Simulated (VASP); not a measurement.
# Ga2SnO2 (P3m1) in VASP: further runs

The runs below take Ga2SnO2 through single point, relaxation of cell and atoms, with PBE.

Program: VASP 6.6.1. These are calculated values, not measurements. Logs are shortened: lines on timing, memory, paths and dates and some standing lists are left out, and cuts for length are marked.

## 1. The cell of the first run

The structure is trigonal, space group P3m1 (No. 156). Conventional cell: a = 3.101 Å, b = 3.101 Å, c = 9.006 Å, α = 90.00°, β = 90.00°, γ = 120.00°. Ga (site symmetry 3m) has 6 O at 1.99 to 2.17 Å within 2.6 Å. Within 3.2 Å of Ga (site symmetry 3m) lie 3 O at 2.46 Å and 3 Sn at 3.09 Å and 6 Ga at 3.10 Å. Sn (site symmetry 3m) has 9 Ga at 3.09 to 4.38 Å and 6 Sn at 3.10 Å and 7 O at 3.26 to 4.50 Å within 4.5 Å. Within 2.6 Å of O (site symmetry 3m) lie 3 Ga at 1.99 Å. Within 2.9 Å of O (site symmetry 3m) lie 6 Ga at 2.17 to 2.46 Å and 3 O at 2.74 Å.

## 2. Single point, PBE

The input, INCAR:

```
PREC = Accurate
ENCUT = 520
EDIFF = 1E-6
ISMEAR = 0
SIGMA = 0.15
LREAL = False
LASPH = True
NELM = 60
ALGO = Normal
ISIF = 2
LWAVE = False
LCHARG = False
GGA = PE
NBANDS = 34
```

The input, KPOINTS:

```
regular mesh
0
Gamma
  4 4 2
```

The input, POSCAR:

```
Ga2SnO2
1.0
    3.1009461385      0.0000000000      0.0000000000
   -1.5504730693      2.6854981317      0.0000000000
    0.0000000000      0.0000000000      9.0062734870
Ga Sn O
2 1 2
Direct
    0.0000000000      0.0000000000      0.0011825208
    0.6666666667      0.3333333333      0.3234110185
    0.3333333333      0.6666666667      0.6034723990
    0.6666666667      0.3333333333      0.9055809101
    0.3333333333      0.6666666667      0.1363531516
```

Potentials or basis: VASP PAW PBE potentials, release 64 (Ga_d, Sn_d, O).

Run with:

```console
> cat potpaw_PBE.64/Ga_d/POTCAR potpaw_PBE.64/Sn_d/POTCAR potpaw_PBE.64/O/POTCAR > POTCAR
> mpirun -np 1 vasp_std > vasp.out
```

OUTCAR:

```text
PREC = Accurate
   ENCUT = 520
   EDIFF = 1E-6
   ISMEAR = 0
   LREAL = False
   LASPH = True
   NELM = 60
   ISIF = 2
   GGA = PE

 ion  position               nearest neighbor table
   1  0.000  0.000  0.001-   4 1.99   4 1.99   4 1.99   5 2.17   5 2.17   5 2.17
   2  0.667  0.333  0.323-   3 3.09   3 3.09   3 3.09
   3  0.333  0.667  0.603-   2 3.09   2 3.09   2 3.09
   4  0.667  0.333  0.906-   1 1.99   1 1.99   1 1.99
   5  0.333  0.667  0.136-   1 2.17   1 2.17   1 2.17

  LATTYP: Found a hexagonal cell.
 ALAT       =     3.1009461385
 C/A-ratio  =     2.9043630830

  Lattice vectors:

 A1 = (   3.1009461385,   0.0000000000,   0.0000000000)
 A2 = (  -1.5504730693,   2.6854981317,   0.0000000000)
 A3 = (   0.0000000000,   0.0000000000,   9.0062734870)

Analysis of symmetry for initial positions (statically):
=====================================================================
 Subroutine PRICEL returns:
 Original cell was already a primitive cell.

 Routine SETGRP: Setting up the symmetry group for a
 hexagonal supercell.

 Subroutine GETGRP returns: Found  6 space group operations
 (whereof  6 operations were pure point group operations)
 out of a pool of 24 trial point group operations.

The static configuration has the point symmetry C_3v.

Analysis of symmetry for dynamics (positions and initial velocities):
=====================================================================
 Subroutine PRICEL returns:
 Original cell was already a primitive cell.

 Routine SETGRP: Setting up the symmetry group for a
 hexagonal supercell.

 Subroutine GETGRP returns: Found  6 space group operations
 (whereof  6 operations were pure point group operations)
 out of a pool of 24 trial point group operations.

The dynamic configuration has the point symmetry C_3v.

 Subroutine INISYM returns: Found  6 space group operations
 (whereof  6 operations are pure point group operations),
 and found     1 'primitive' translations

----------------------------------------------------------------------------------------

                                     Primitive cell

  volume of cell :      75.0005

  direct lattice vectors                    reciprocal lattice vectors
     3.100946138  0.000000000  0.000000000     0.322482222  0.186185197  0.000000000
    -1.550473069  2.685498132  0.000000000     0.000000000  0.372370395  0.000000000
     0.000000000  0.000000000  9.006273487     0.000000000  0.000000000  0.111033715

  length of vectors
     3.100946138  3.100946139  9.006273487     0.372370395  0.372370395  0.111033715

  position of ions in fractional coordinates (direct lattice)
     0.000000000  0.000000000  0.001182521
     0.666666667  0.333333333  0.323411019
     0.333333333  0.666666667  0.603472399
     0.666666667  0.333333333  0.905580910
     0.333333333  0.666666667  0.136353152

  ion indices of the primitive-cell ions
   primitive index   ion index
                 1           1
                 2           2
                 3           3
                 4           4
                 5           5

----------------------------------------------------------------------------------------

 KPOINTS: regular mesh

Automatic generation of k-mesh.
 Grid dimensions read from file:
 generate k-points for:    4    4    2

 Generating k-lattice:

  Cartesian coordinates                     Fractional coordinates (reciprocal lattice)
     0.080620555  0.046546299  0.000000000     0.250000000  0.000000000  0.000000000
     0.000000000  0.093092599  0.000000000     0.000000000  0.250000000  0.000000000
     0.000000000  0.000000000  0.055516857     0.000000000  0.000000000  0.500000000

  Length of vectors
     0.093092599  0.093092599  0.055516857

  Shift w.r.t. Gamma in fractional coordinates (k-lattice)
     0.000000000  0.000000000  0.000000000

 Subroutine IBZKPT returns following result:
 ===========================================

 Found      8 irreducible k-points:

 Following reciprocal coordinates:
            Coordinates               Weight
  0.000000  0.000000  0.000000      1.000000
  0.250000 -0.000000  0.000000      6.000000
  0.500000 -0.000000  0.000000      3.000000
  0.250000  0.250000  0.000000      6.000000
  0.000000  0.000000  0.500000      1.000000
  0.250000 -0.000000  0.500000      6.000000
  0.500000 -0.000000  0.500000      3.000000
  0.250000  0.250000  0.500000      6.000000
   k-points           NKPTS =      8   k-points in BZ     NKDIM =      8   number of bands    NBANDS=     34
   number of dos      NEDOS =    301   number of ions     NIONS =      5
   total plane-waves  NPLWV =  40320
   dimension x,y,z NGX =    24 NGY =   24 NGZ =   70
   dimension x,y,z NGXF=    48 NGYF=   48 NGZF=  140
   ions per type =               2   1   2
   NGX,Y,Z   is equivalent  to a cutoff of  12.87, 12.87, 12.92 a.u.
   NGXF,Y,Z  is equivalent  to a cutoff of  25.73, 25.73, 25.84 a.u.
 SYSTEM =  unknown system
   PREC   = accura    normal or accurate (medium, high low for compatibility)
   ISTART =      0    job   : 0-new  1-cont  2-samecut
   ICHARG =      2    charge: 1-file 2-atom 10-const
   ISPIN  =      1    spin polarized calculation?
   LNONCOLLINEAR =      F non collinear calculations
   LSORBIT =      F    spin-orbit coupling
   LASPH  =      T    aspherical Exc in radial PAW
   ENCUT  =  520.0 eV  38.22 Ry    6.18 a.u.   5.77  5.77 16.75*2*pi/ulx,y,z
   NELM   =     60;   NELMIN=  2; NELMDL= -5     # of ELM steps
   EDIFF  = 0.1E-05   stopping-criterion for ELM
   LREAL  =      F    real-space projection
   EDIFFG = 0.1E-04   stopping-criterion for IOM
   NSW    =      0    number of steps for IOM
   IBRION =     -1    ionic relax: 0-MD 1-quasi-New 2-CG
   NFREE  =      0    steps in history (QN), initial steepest desc. (CG)
   ISIF   =      2    stress and relaxation
   ISYM   =      2    0-nonsym 1-usesym 2-fastsym
   POTIM  = 0.5000    time-step for ionic-motion
   TEBEG  =    0.0;   TEEND  =   0.0 temperature during run
   PSTRESS=    0.0 pullay stress
   NELECT =      52.0000    total number of electrons
   NUPDOWN=      -1.0000    fix difference up-down
   EMIN   =  10.00;   EMAX   =-10.00  energy-range for DOS
   EFERMI =   0.00;   METHOD = LEGACY
   ISMEAR =     0;   SIGMA  =   0.15  broadening in eV -4-tet -1-fermi 0-gaus
   EFERMI_NEDOS =   21; number of points for ismear=-14 and -15
   IALGO  =     38    algorithm
   IMIX   =      4    mixing-type and parameters
     AMIX     =   0.40;   BMIX     =  1.00
     AMIX_MAG =   1.60;   BMIX_MAG =  1.00
  volume/ion in A,a.u.               =      15.00       101.23
  Fermi-wavevector in a.u.,A,eV,Ry     =   1.448954  2.738126 28.564985  2.099467
  Thomas-Fermi vector in A             =   2.566736
   LORBIT       =      0    0 simple, 1 ext, 2 COOP (PROOUT), +10 PAW based schemes
   GGA     = PE    functional components
   LHFCALC =     F    Hartree Fock is set to
   AEXX    =    0.0000 exact exchange contribution
   IVDW    =     0    specifies the selected vdW correction
   LEPSILON=     F    determine dielectric tensor
   LRPA    =     F    only Hartree local field effects (RPA)
 non-spin polarized calculation
 Gauss-broadening in eV      SIGMA  =   0.15
  energy-cutoff  :      520.00
  volume of cell :       75.00
 maximum number of plane-waves:      2032
 NGX is ok and might be reduce to    24

 number of electron      52.0000013 magnetization

 Free energy of the ion-electron system (eV)
  ---------------------------------------------------
  ext. energy  EPLUGINS =         0.00000000
  ---------------------------------------------------
  free energy    TOTEN  =       -24.09937361 eV

  energy without entropy =      -24.06837684  energy(sigma->0) =      -24.08387523

 E-fermi :   6.4992     XC(G=0): -11.0994

 val. band max:        6.4828045428   @ k =   0.2500   0.2500   0.5000
 cond. band min:       6.8952725377   @ k =   0.0000   0.0000   0.5000
 fundamental gap:      0.4124679949
 Fermi energy:         6.4991586770

 k-point     1 :       0.0000    0.0000    0.0000
  band No.  band energies     occupation
      1     -15.0041      2.00000
      2     -14.8821      2.00000
      3     -14.8821      2.00000
      4     -14.7644      2.00000
      5     -14.7644      2.00000
      6     -13.4388      2.00000
[... 26 lines left out ...]
     33      16.1954      0.00000
     34      17.6994      0.00000

 k-point     2 :       0.2500   -0.0000    0.0000
  band No.  band energies     occupation
      1     -14.9758      2.00000
      2     -14.8490      2.00000
      3     -14.8438      2.00000
      4     -14.7826      2.00000
      5     -14.7372      2.00000
      6     -12.9215      2.00000
[... 26 lines left out ...]
     33      15.2469      0.00000
     34      15.5540      0.00000

 k-point     3 :       0.5000   -0.0000    0.0000
  band No.  band energies     occupation
      1     -15.0226      2.00000
      2     -14.9231      2.00000
      3     -14.8005      2.00000
      4     -14.7429      2.00000
      5     -14.5885      2.00000
      6     -12.3004      2.00000
[... 26 lines left out ...]
     33      14.0344      0.00000
     34      14.6861      0.00000

 k-point     4 :       0.2500    0.2500    0.0000
  band No.  band energies     occupation
      1     -14.8934      2.00000
      2     -14.8569      2.00000
      3     -14.8467      2.00000
      4     -14.8308      2.00000
      5     -14.6564      2.00000
      6     -12.3480      2.00000
[... 26 lines left out ...]
     33      14.3820      0.00000
     34      14.9016      0.00000

 k-point     5 :       0.0000    0.0000    0.5000
  band No.  band energies     occupation
      1     -15.0039      2.00000
      2     -14.8821      2.00000
      3     -14.8821      2.00000
      4     -14.7644      2.00000
      5     -14.7644      2.00000
      6     -13.4387      2.00000
[... 26 lines left out ...]
     33      16.5815      0.00000
     34      17.4053      0.00000

 k-point     6 :       0.2500   -0.0000    0.5000
  band No.  band energies     occupation
      1     -14.9758      2.00000
      2     -14.8490      2.00000
      3     -14.8438      2.00000
      4     -14.7826      2.00000
      5     -14.7372      2.00000
      6     -12.9213      2.00000
[... 26 lines left out ...]
     33      15.2566      0.00000
     34      15.6653      0.00000

 k-point     7 :       0.5000   -0.0000    0.5000
  band No.  band energies     occupation
      1     -15.0226      2.00000
      2     -14.9231      2.00000
      3     -14.8005      2.00000
      4     -14.7429      2.00000
      5     -14.5885      2.00000
      6     -12.3004      2.00000
[... 26 lines left out ...]
     33      13.9670      0.00000
     34      14.7198      0.00000

 k-point     8 :       0.2500    0.2500    0.5000
  band No.  band energies     occupation
      1     -14.8934      2.00000
      2     -14.8569      2.00000
      3     -14.8467      2.00000
      4     -14.8308      2.00000
      5     -14.6564      2.00000
      6     -12.3479      2.00000
[... 26 lines left out ...]
     33      14.2090      0.00000
     34      14.8827      0.00000

------------------------ aborting loop because EDIFF is reached ----------------------------------------

  FORCE on cell =-STRESS in cart. coord.  units (eV):
  Direction    XX          YY          ZZ          XY          YZ          ZX
  --------------------------------------------------------------------------------------
  -------------------------------------------------------------------------------------
  Total       -0.1801856     -0.1801856     -0.1293603      0.0000000      0.0000000     -0.0000000
  in kB       -3.8491651     -3.8491651     -2.7634226      0.0000000      0.0000000     -0.0000000
  external PRESSURE =      -3.4872509 kB  Pullay stress =       0.0000000 kB

 VOLUME and BASIS-vectors are now :
 -----------------------------------------------------------------------------
  energy-cutoff  :      520.00
  volume of cell :       75.00
      direct lattice vectors                 reciprocal lattice vectors
     3.100946138  0.000000000  0.000000000     0.322482222  0.186185197  0.000000000
    -1.550473069  2.685498132  0.000000000     0.000000000  0.372370395  0.000000000
     0.000000000  0.000000000  9.006273487     0.000000000  0.000000000  0.111033715

 POSITION                                       TOTAL-FORCE (eV/Angst)
 -----------------------------------------------------------------------------------
      0.00000      0.00000      0.01065         0.000000     -0.000000      0.010813
      1.55047      0.89517      2.91273         0.000000     -0.000000     -0.027678
     -0.00000      1.79033      5.43504         0.000000      0.000000      0.007776
      1.55047      0.89517      8.15591        -0.000000     -0.000000     -0.026030
     -0.00000      1.79033      1.22803        -0.000000      0.000000      0.035119
 -----------------------------------------------------------------------------------
    total drift:                                0.000000      0.000000      0.000615

  FREE ENERGIE OF THE ION-ELECTRON SYSTEM (eV)
  ---------------------------------------------------
  free  energy   TOTEN  =       -24.0993736100 eV

  energy  without entropy=      -24.0683768412  energy(sigma->0) =      -24.08387523
```

Run time: 45 s. Hardware: 1 thread of Intel Xeon 8259CL, shared host; peak memory 0.2 GiB.

What came out:

```
Free energy            : -24.0994 eV
Pressure               : -0.3 GPa
Largest force          : 0.035 eV/Å
Band gap on the k mesh : zero (bands 26 and 27 overlap by 1.45 eV)
```

Forces on the atoms (eV/Å):
```
Ga   0.000  0.000  0.011
Ga   0.000  0.000 -0.028
Sn   0.000  0.000  0.008
O    0.000  0.000 -0.026
O    0.000  0.000  0.035
```

Levels at points of the mesh, in eV from the Fermi level:
```
           k point  band 23  band 24  band 25  band 26  band 27  band 28  band 29  band 30
(0.00, 0.00, 0.00)    -2.70    -2.70    -2.22    -1.40     3.07     3.69     8.13     9.05
(0.50, 0.00, 0.00)    -3.95    -2.96    -2.65    -1.52    -0.44     3.05     3.72     4.65
(0.00, 0.00, 0.50)    -2.85    -2.70    -2.70     0.40     1.45     4.70     7.32     8.90
(0.50, 0.00, 0.50)    -4.28    -3.09    -2.65    -1.23    -0.44     2.55     4.32     4.68
```

Caveat: the k points lie up to 0.58 Å⁻¹ apart, too coarse for converged energies and pressures of a metal; spin-orbit coupling is left out, which moves the levels of the heavy elements.

## 3. Relaxation of cell and atoms, PBE

This run uses another cell than the first one, of 15.79 Å³/atom.

The input, INCAR:

```
SYSTEM = Ga2SnO2
ALGO = Normal
EDIFF = 1E-6
EDIFFG = -0.08
ENCUT = 600
GGA = PE
IBRION = 2
ISIF = 3
ISMEAR = 0
LASPH = .True.
LCHARG = .False.
LREAL = .False.
LWAVE = .False.
NELM = 100
NSW = 36
PREC = Accurate
SIGMA = 0.15
```

The input, KPOINTS:

```
k-points
0
Gamma
  4 4 2
  0 0 0
```

The input, POSCAR:

```
Ga2SnO2
1.0
    3.2000000000      0.0000000000      0.0000000000
   -1.6000000000      2.7712812900      0.0000000000
    0.0000000000      0.0000000000      8.9000000000
Ga Sn O
2 1 2
Direct
    0.0000000000      0.0000000000      0.0000000000
    0.6666666700      0.3333333300      0.2900000000
    0.3333333300      0.6666666700      0.6800000000
    0.6666666700      0.3333333300      0.8900000000
    0.3333333300      0.6666666700      0.1100000000
```

Potentials or basis: VASP PAW PBE potentials, release 64 (Ga_d, Sn_d, O).

Run with:

```console
> cat potpaw_PBE.64/Ga_d/POTCAR potpaw_PBE.64/Sn_d/POTCAR potpaw_PBE.64/O/POTCAR > POTCAR
> mpirun -np 1 vasp_std > vasp.out
```

Run time: 11 min. Hardware: 1 thread of Intel Xeon 8259CL, shared host; peak memory 0.25 GiB.

The run converged. Its results:

| Item | Value |
| --- | --- |
| Free energy | -23.9854 eV |
| Relaxed volume | 15.52 Å³/atom |
| Relaxed cell | a = 3.068 Å, b = 3.068 Å, c = 9.520 Å, α = 90.00°, β = 90.00°, γ = 120.00° |
| Space group after relaxing (to 0.1 Å) | P3m1 (No. 156) |
| Energy gained by relaxing | 139.7 meV/atom |
| Ionic steps | 14 |
| Pressure after relaxing | -0.2 GPa |
| Largest force after relaxing | 0.070 eV/Å |
| Band gap on the k mesh | zero (bands 26 and 27 overlap by 1.03 eV) |

Forces in eV/Å, atoms in the order of the input:
```
Ga   0.000  0.000 -0.006
Ga   0.000  0.000 -0.037
Sn   0.000  0.000 -0.005
O    0.000  0.000 -0.022
O    0.000  0.000  0.070
```

Stress tensor (GPa, compression positive):
```
 0.06  0.00  0.00
 0.00  0.06  0.00
 0.00  0.00 -0.69
```

The path:
| step | energy change (eV) | largest force (eV/Å) | pressure (GPa) | volume (Å³) |
| --- | --- | --- | --- | --- |
| 1 | 0.0000 | 1.5217 | 3.21 | 78.93 |
| 2 | -0.4634 | 0.5856 | -2.30 | 82.47 |
| 3 | -0.5577 | 0.3049 | -4.92 | 84.83 |
| 4 | -0.6359 | 0.3901 | 2.04 | 79.12 |
| 5 | -0.6606 | 0.2153 | -0.52 | 80.88 |
| 6 | -0.6662 | 0.1499 | -0.14 | 80.32 |
| 7 | -0.6668 | 0.1574 | 0.07 | 80.06 |
| 8 | -0.6705 | 0.1722 | 0.00 | 79.85 |
| 9 | -0.6757 | 0.2258 | -0.14 | 79.23 |
| 10 | -0.6788 | 0.2102 | -0.04 | 79.02 |
| 11 | -0.6861 | 0.1652 | 0.24 | 78.40 |
| 12 | -0.6914 | 0.1530 | 1.12 | 77.18 |
| 13 | -0.6945 | 0.1068 | 0.71 | 77.30 |
| 14 | -0.6985 | 0.0695 | -0.19 | 77.61 |

Final structure:
```cif
data_structure
_symmetry_space_group_name_H-M 'P 1'
_symmetry_Int_Tables_number 1
_cell_length_a 3.0681
_cell_length_b 3.0681
_cell_length_c 9.5204
_cell_angle_alpha 90.000
_cell_angle_beta 90.000
_cell_angle_gamma 120.000
_cell_volume 77.61
loop_
_atom_site_label
_atom_site_type_symbol
_atom_site_fract_x
_atom_site_fract_y
_atom_site_fract_z
_atom_site_occupancy
Ga1 Ga 0.00000 0.00000 0.99962 1
Ga2 Ga 0.66667 0.33333 0.31219 1
Sn1 Sn 0.33333 0.66667 0.63787 1
O1 O 0.66667 0.33333 0.90059 1
O2 O 0.33333 0.66667 0.11973 1
```

Levels at points of the mesh, in eV from the Fermi level:
```tsv
k point	band 24	band 25	band 26	band 27	band 28	band 29
(0.00, 0.00, 0.00)	-2.63	-2.63	-2.10	2.46	3.21	6.41
(0.50, 0.00, 0.00)	-3.02	-2.57	-2.44	-0.86	2.30	3.13
(0.00, 0.00, 0.50)	-2.63	-2.63	-0.26	0.80	4.37	5.79
(0.50, 0.00, 0.50)	-3.23	-2.57	-2.08	-0.84	1.89	3.60
```

Caveat: the k points lie up to 0.59 Å⁻¹ apart in the final cell, too coarse for converged energies and pressures of a metal; spin-orbit coupling is left out, which moves the levels of the heavy elements; the relaxation stopped at a loose force limit of 0.08 eV/Å, so its end isn't a converged minimum.

(Continued in part 2 of 2.)

The gap in the log of VASP goes by the Fermi energy; the results here count the filled bands.